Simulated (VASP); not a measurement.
Write the native input for VASP 6.6.1 that does the following.

| Item | Value |
| --- | --- |
| Task | single point |
| Functional | PBE |
| Potentials or basis | VASP PAW PBE potentials, release 64 (Cs_sv, In_d) |
| Cutoff | 500 eV |
| k mesh | 12 × 12 × 12 |
| Occupations | gaussian, width 0.1 eV |
| Spin | no spin polarisation |
| Dipole correction | no |
| Further INCAR settings | ALGO = Normal; EDIFF = 1e-06; NBANDS = 28 |

The structure of Cs3In lies in POSCAR:

```
Cs3In
1.0
   -3.5539895549      3.5539895549      5.1148526366
    3.5539895549     -3.5539895549      5.1148526366
    3.5539895549      3.5539895549     -5.1148526366
Cs In
3 1
Direct
    0.7500000000      0.2500000000      0.5000000000
    0.2500000000      0.7500000000      0.5000000000
    0.5000000000      0.5000000000      0.0000000000
    0.0000000000      0.0000000000      0.0000000000
```

These files were run (other wordings do the same):

INCAR

```
SYSTEM = Cs3In
  ALGO = Normal
  EDIFF = 1E-6
  ENCUT = 500
  GGA = PE
  GGA_COMPAT = .False.
  ISIF = 2
  ISMEAR = 0
  LASPH = .True.
  LCHARG = .False.
  LREAL = .False.
  LWAVE = .False.
  NBANDS = 28
  NELM = 120
  PREC = Accurate
  SIGMA = 0.1
```

KPOINTS

```
k-points
0
Gamma
  12 12 12
  0 0 0
```

Potentials or basis: VASP PAW PBE potentials, release 64 (Cs_sv, In_d).

Command:

```console
$ cat potpaw_PBE.64/Cs_sv/POTCAR potpaw_PBE.64/In_d/POTCAR > POTCAR
$ mpirun -np 1 vasp_std > vasp.out
```

Results of the run:

```json
{
 "Pressure": "0.0 GPa",
 "Band gap on the k mesh": "zero (bands 20 and 21 overlap by 0.44 eV)"
}
```

Caveat: spin-orbit coupling is left out, which moves the levels of the heavy elements.

It took 23 min on 1 thread of Intel Xeon 8259CL, with other jobs on the host, peak memory 1.1 GiB.
